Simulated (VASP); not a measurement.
# AlTlS3 (P1) in VASP: single point with PBE

Aim: the single point of AlTlS3 with PBE.

Program: VASP 6.6.1. These are calculated values, not measurements. Logs are shortened: lines on timing, memory, paths and dates and some standing lists are left out, and cuts for length are marked.

### Step 1. The cell of the first run

The typed cell holds 5 atoms: a = 3.746 Å, b = 3.744 Å, c = 10.229 Å, α = 100.22°, β = 90.30°, γ = 120.05°.

### Step 2. Single point, PBE

INCAR

```
  PREC = Accurate
  ENCUT = 520
  EDIFF = 1E-6
  ISMEAR = 0
  SIGMA = 0.02
  LREAL = False
  LASPH = True
  NELM = 60
  ALGO = Normal
  ISIF = 2
  LWAVE = False
  LCHARG = False
  GGA = PE
  NBANDS = 25
```

KPOINTS

```
Automatic mesh
0
Gamma
  8 8 4
```

POSCAR

```
AlTlS3
1.0
    3.7455456080     -0.0095273771      0.0146563821
   -1.8663067195      3.2446282131     -0.0613190341
   -0.0974644404     -1.9599470454     10.0393917846
Al Tl S
1 1 3
Direct
    0.7350253396      0.4771080955      0.8101829931
    0.2021414660      0.3969149812      0.2009721843
    0.1164606518      0.2340732010      0.9506060717
    0.3641285154      0.7383394427      0.7009637365
    0.5822440272      0.1535642797      0.3372750143
```

Potentials or basis: VASP PAW PBE potentials, release 64 (Al, Tl_d, S).

The run is started by

```
$ cat potpaw_PBE.64/Al/POTCAR potpaw_PBE.64/Tl_d/POTCAR potpaw_PBE.64/S/POTCAR > POTCAR
$ mpirun -np 1 vasp_std > vasp.out
```

OUTCAR:

```text
PREC = Accurate
   ENCUT = 520
   EDIFF = 1E-6
   ISMEAR = 0
   LREAL = False
   LASPH = True
   NELM = 60
   ISIF = 2
   GGA = PE

 ion  position               nearest neighbor table
   1  0.735  0.477  0.810-   4 2.42   4 2.42   4 2.42   3 2.57   3 2.58   3 2.58
   2  0.202  0.397  0.201-   3 2.51   5 2.56   5 2.56   5 2.56
   3  0.116  0.234  0.951-   2 2.51   1 2.57   1 2.58   1 2.58
   4  0.364  0.738  0.701-   1 2.42   1 2.42   1 2.42
   5  0.582  0.154  0.337-   2 2.56   2 2.56   2 2.56

  LATTYP: Found a triclinic cell.
 ALAT       =     3.7416030819
 B/A-ratio  =     1.0010646021
 C/A-ratio  =     2.7339573179
 COS(alpha) =     0.0052001303
 COS(beta)  =     0.1826879003
 COS(gamma) =     0.5000014431

  Lattice vectors:

 A1 = (   1.8792388885,   3.2351008360,  -0.0466626520)
 A2 = (   3.7455456080,  -0.0095273771,   0.0146563821)
 A3 = (   0.0974644404,   1.9599470454, -10.0393917846)

Analysis of symmetry for initial positions (statically):
=====================================================================
 Subroutine PRICEL returns:
 Original cell was already a primitive cell.

 Routine SETGRP: Setting up the symmetry group for a
 triclinic supercell.

 Subroutine GETGRP returns: Found  1 space group operations
 (whereof  1 operations were pure point group operations)
 out of a pool of  2 trial point group operations.

The static configuration has the point symmetry C_1 .

Analysis of symmetry for dynamics (positions and initial velocities):
=====================================================================
 Subroutine PRICEL returns:
 Original cell was already a primitive cell.

 Routine SETGRP: Setting up the symmetry group for a
 triclinic supercell.

 Subroutine GETGRP returns: Found  1 space group operations
 (whereof  1 operations were pure point group operations)
 out of a pool of  2 trial point group operations.

The dynamic configuration has the point symmetry C_1 .

 Subroutine INISYM returns: Found  1 space group operations
 (whereof  1 operations are pure point group operations),
 and found     1 'primitive' translations

----------------------------------------------------------------------------------------

                                     Primitive cell

  volume of cell :     121.4373

[... 86 lines left out ...]
   ISTART =      0    job   : 0-new  1-cont  2-samecut
   ICHARG =      2    charge: 1-file 2-atom 10-const
   ISPIN  =      1    spin polarized calculation?
   LNONCOLLINEAR =      F non collinear calculations
   LSORBIT =      F    spin-orbit coupling
   LASPH  =      T    aspherical Exc in radial PAW
   ENCUT  =  520.0 eV  38.22 Ry    6.18 a.u.   6.96  6.96 19.02*2*pi/ulx,y,z
   NELM   =     60;   NELMIN=  2; NELMDL= -5     # of ELM steps
   EDIFF  = 0.1E-05   stopping-criterion for ELM
   LREAL  =      F    real-space projection
   EDIFFG = 0.1E-04   stopping-criterion for IOM
   NSW    =      0    number of steps for IOM
   IBRION =     -1    ionic relax: 0-MD 1-quasi-New 2-CG
   NFREE  =      0    steps in history (QN), initial steepest desc. (CG)
   ISIF   =      2    stress and relaxation
   ISYM   =      2    0-nonsym 1-usesym 2-fastsym
   POTIM  = 0.5000    time-step for ionic-motion
   TEBEG  =    0.0;   TEEND  =   0.0 temperature during run
   PSTRESS=    0.0 pullay stress
   NELECT =      34.0000    total number of electrons
   NUPDOWN=      -1.0000    fix difference up-down
   EMIN   =  10.00;   EMAX   =-10.00  energy-range for DOS
   EFERMI =   0.00;   METHOD = LEGACY
   ISMEAR =     0;   SIGMA  =   0.02  broadening in eV -4-tet -1-fermi 0-gaus
   EFERMI_NEDOS =   21; number of points for ismear=-14 and -15
   IALGO  =     38    algorithm
   IMIX   =      4    mixing-type and parameters
     AMIX     =   0.40;   BMIX     =  1.00
     AMIX_MAG =   1.60;   BMIX_MAG =  1.00
  volume/ion in A,a.u.               =      24.29       163.90
  Fermi-wavevector in a.u.,A,eV,Ry     =   1.070986  2.023870 15.606032  1.147011
  Thomas-Fermi vector in A             =   2.206713
   LORBIT       =      0    0 simple, 1 ext, 2 COOP (PROOUT), +10 PAW based schemes
   GGA     = PE    functional components
   LHFCALC =     F    Hartree Fock is set to
   AEXX    =    0.0000 exact exchange contribution
   IVDW    =     0    specifies the selected vdW correction
   LEPSILON=     F    determine dielectric tensor
   LRPA    =     F    only Hartree local field effects (RPA)
 non-spin polarized calculation
 Gauss-broadening in eV      SIGMA  =   0.02
  energy-cutoff  :      520.00
  volume of cell :      121.44
 maximum number of plane-waves:      3289
   NGX = 13   NGY = 13   NGZ = 39

 number of electron      34.0000001 magnetization

 Free energy of the ion-electron system (eV)
  ---------------------------------------------------
  ext. energy  EPLUGINS =         0.00000000
  ---------------------------------------------------
  free energy    TOTEN  =       -20.78203415 eV

  energy without entropy =      -20.78203415  energy(sigma->0) =      -20.78203415

 E-fermi :   3.1654     XC(G=0):  -8.8860

 val. band max:        3.0697918877   @ k =   0.2500   0.3750  -0.0000
 cond. band min:       4.2800645449   @ k =   0.0000   0.0000   0.0000
 fundamental gap:      1.2102726573
 Fermi energy:         3.1653847317

 k-point     1 :       0.0000    0.0000    0.0000
  band No.  band energies     occupation
      1     -10.0772      2.00000
      2      -9.7729      2.00000
      3      -8.4691      2.00000
      4      -7.9433      2.00000
      5      -7.9412      2.00000
      6      -7.6704      2.00000
[... 661 lines left out ...]
     24      11.2506      0.00000
     25      11.4708      0.00000

 [... further k-points ...]
[... 5 lines left out ...]
  --------------------------------------------------------------------------------------
  -------------------------------------------------------------------------------------
  Total       -0.0997304     -0.0774165     -0.0905903      0.0087681      0.0043552     -0.0041856
  in kB       -1.3157884     -1.0213915     -1.1951993      0.1156810      0.0574596     -0.0552231
  external PRESSURE =      -1.1774597 kB  Pullay stress =       0.0000000 kB

 VOLUME and BASIS-vectors are now :
 -----------------------------------------------------------------------------
  energy-cutoff  :      520.00
  volume of cell :      121.44
      direct lattice vectors                 reciprocal lattice vectors
     3.745545608 -0.009527377  0.014656382     0.267248331  0.154339425  0.032725519
    -1.866306720  3.244628213 -0.061319034     0.000551094  0.309661306  0.060459188
    -0.097464440 -1.959947045 10.039391785    -0.000386786  0.001666045  0.099929127

 POSITION                                       TOTAL-FORCE (eV/Angst)
 -----------------------------------------------------------------------------------
      1.78368     -0.04688      8.11526         0.003484     -0.009650     -0.010132
     -0.00322      0.89202      1.99626         0.000113      0.000652      0.001455
     -0.09329     -1.10477      9.53086        -0.004988      0.008932      0.013348
     -0.08243      1.01832      6.99731         0.001677      0.001125      0.008948
      1.86135     -0.16833      3.38515        -0.000285     -0.001059     -0.013620
 -----------------------------------------------------------------------------------
    total drift:                                0.000173     -0.000187     -0.000221

  FREE ENERGIE OF THE ION-ELECTRON SYSTEM (eV)
  ---------------------------------------------------
  free  energy   TOTEN  =       -20.7820341547 eV

  energy  without entropy=      -20.7820341547  energy(sigma->0) =      -20.78203415
```

stdout:

```text
POSCAR found type information on POSCAR AlTlS
 POSCAR found :  3 types and       5 ions
 scaLAPACK will be used
 LDA part: xc-table for (Slater+PW92), standard interpolation
 POSCAR, INCAR and KPOINTS ok, starting setup
 FFT: planning ... GRIDC
 FFT: planning ... GRID_SOFT
 FFT: planning ... GRID
 WAVECAR not read
 entering main loop
```

Wall time 7.8 min (1 thread of Oxide Virtual Turin-like, shared host); peak memory 0.47 GiB.

Results:

```yaml
Free_energy: -20.7820 eV
Pressure: -0.1 GPa
Largest_force: 0.017 eV/Å
Band_gap_on_the_k_mesh: 1.21 eV (least direct gap 1.35 eV)
```

Forces in eV/Å, atoms in the order of the input:
```
Al   0.003 -0.010 -0.010
Tl   0.000  0.001  0.001
S   -0.005  0.009  0.013
S    0.002  0.001  0.009
S    0.000 -0.001 -0.014
```

Levels at points of the mesh, in eV from the valence-band top:
```tsv
k point	band 15	band 16	band 17	band 18	band 19	band 20
(0.00, 0.00, 0.00)	-0.16	-0.16	-0.14	1.21	3.72	4.43
(0.50, 0.00, 0.00)	-1.34	-0.51	-0.30	1.67	2.75	4.06
(0.00, 0.50, 0.00)	-1.31	-0.36	-0.33	1.69	2.83	3.85
(0.50, 0.50, 0.00)	-1.34	-0.51	-0.30	1.66	2.76	4.06
(0.00, 0.00, 0.50)	-0.34	-0.19	-0.18	1.76	3.61	4.45
(0.50, 0.00, 0.50)	-1.31	-0.36	-0.33	1.69	2.83	3.85
(0.00, 0.50, 0.50)	-1.35	-0.51	-0.30	1.67	2.74	4.06
(0.50, 0.50, 0.50)	-1.30	-0.35	-0.33	1.70	2.82	3.86
```

Caveat: spin-orbit coupling is left out, which moves the levels of the heavy elements. A k mesh can miss the band edges.
